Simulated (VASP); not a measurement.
# TeRu: single point with PBE

TeRu:

```
Te Ru
1.0
     3.32030    0.00000    0.00000
     0.00000    3.32030    0.00000
     0.00000    0.00000    3.32030
Te Ru
1 1
Direct
  0.00000 0.00000 0.00000
  0.50000 0.50000 0.50000
```

```yaml
Program: VASP 6.6.1
Task: single point
Functional: PBE
Potentials_or_basis: VASP PAW PBE potentials, release 64 (Te, Ru_pv)
Cutoff: 500 eV
k_mesh: 16 × 16 × 16
Occupations: gaussian, width 0.1 eV
Spin: no spin polarisation
```

The pressure is -0.1 GPa and the band gap on the k mesh is zero (bands 10 and 11 overlap by 2.65 eV).

Levels at points of the mesh, in eV from the Fermi level:
```csv
k point,band 6,band 7,band 8,band 9,band 10,band 11,band 12,band 13,band 14,band 15
"(0.00, 0.00, 0.00)",-3.44,-0.96,-0.96,-0.96,-0.88,-0.88,-0.88,3.81,7.51,7.51
"(0.50, 0.00, 0.00)",-3.34,-3.34,-2.94,-0.89,0.06,3.83,3.83,5.31,5.99,7.66
"(0.50, 0.50, 0.00)",-5.82,-3.34,-1.85,-1.85,-0.28,0.02,1.47,2.23,9.00,9.00
"(0.50, 0.50, 0.50)",-6.60,-6.60,0.08,0.08,1.77,1.77,1.77,2.71,2.71,2.71
```

Run time: 46 s on 1 thread of Intel(R) Xeon(R) Processor (Emerald Rapids), on a shared host, peak memory 0.21 GiB.

Caveat: spin-orbit coupling is left out, which moves the levels of the heavy elements.
